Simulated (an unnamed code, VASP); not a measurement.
**YGa3Te in VASP and in the unnamed code**

The input INCAR:

```
ALGO     = Fast           # electronic algorithm
EDIFF    = 1E-6           # SCF threshold, eV
EDIFFG   = -0.01          # ionic threshold
ENCUT    = 600            # plane-wave cutoff, eV
GGA      = PE             # functional
IBRION   = 2              # ionic algorithm
ISIF     = 3              # what is computed and relaxed
ISMEAR   = 0              # smearing method
LASPH    = T              # aspherical terms in the spheres
LCHARG   = F              # write CHGCAR
LREAL    = F              # projectors in reciprocal space
LWAVE    = F              # write WAVECAR
NELM     = 80             # most SCF steps
NSW      = 100            # ionic steps
PREC     = Accurate       # precision mode
SIGMA    = 0.1            # smearing width, eV
```

The input KPOINTS:

```
k-points
0
Gamma
  10 10 6
```

File POSCAR:

```
YGa3Te
1.0
    3.9973683330      0.0000000000      0.0000000000
    0.0000000000      3.9973683330      0.0000000000
    0.0000000000      0.0000000000      7.7230835865
Y Ga Te
1 3 1
Direct
    0.0000000000      0.0000000000      0.9335161573
    0.5000000000      0.5000000000      0.1040094385
    0.0000000000      0.5000000000      0.3399173121
    0.5000000000      0.0000000000      0.3399173121
    0.5000000000      0.5000000000      0.7426397798
```

Input for the unnamed code:

```yaml
crystal:
  lattice:
    - [3.997368333, 0.0, 0.0]
    - [0.0, 3.997368333, 0.0]
    - [0.0, 0.0, 7.7230835865]
  atoms:
    - { symbol: "Y", position: [0.0, 0.0, 0.9335161573] }
    - { symbol: Ga, position: [0.5, 0.5, 0.1040094385] }
    - { symbol: Ga, position: [0.0, 0.5, 0.3399173121] }
    - { symbol: Ga, position: [0.5, 0.0, 0.3399173121] }
    - { symbol: Te, position: [0.5, 0.5, 0.7426397798] }
basis:
  ecutwfc: 420
kpoints:
  mp_grid: { grid: [10, 10, 6] }
hamiltonian:
  xc: pbe
scf:
  occupations: { method: gaussian, width: 0.1 }
output:
  forces: true
  stress: true
  eigenvalues: true
  write_density: true
  write_potential: true
  elf: true
  volumetric_format: npy
relax:
  adjacent_minimum: "off"
  f_tol: 0.01
  max_steps: 80
  cell: { stress_tol: 0.05 }
```

Alike in both runs: task relaxation of cell and atoms; functional PBE; k mesh 10 × 10 × 6; occupations gaussian, width 0.1 eV; no spin polarisation.

```csv
,VASP,unnamed code
version,VASP 6.6.1,unnamed code
potentials or method,"VASP PAW PBE potentials, release 64 (Y_sv, Ga_d, Te)","scalar-relativistic, plane waves, PAW"
plane-wave cutoff (eV),600,420
valence electrons in the cell,56,66
```

```tsv
	VASP	unnamed code	unnamed code less VASP
gap on the k mesh at the Fermi level, each at its own relaxed structure (eV)	none	none	-
relaxed volume (Å³/atom)	24.96	25.08	+0.120
relaxed length of the cell vector where the two differ most in proportion (Å)	7.877	7.907	+0.0291
```

A gap of «none» marks a metal or a gap that the smearing closes. VASP's potentials hold 56 valence electrons a cell and the unnamed code's 66, so a difference there can come from the potentials and not from the codes.

Neither program's run includes spin-orbit coupling.

Time and hardware:

|  | VASP | unnamed code |
| --- | --- | --- |
| wall time | not given | 280 s |
| run on | 1 core | 1 thread |
| processor | Intel Xeon 8259CL | Arm Neoverse V2 |
| launch command | `mpirun -np 1 vasp_std > vasp.out` | `dft run input.yaml --threads 1 --pin off --max-ram 2560MiB --backend cpu --events-out ev --progress --plain --runs-dir out` |

Each run was timed once on a shared host, so it is rough. The unnamed code's time covers its whole relaxation, of 6 steps. The unnamed code was a development build.
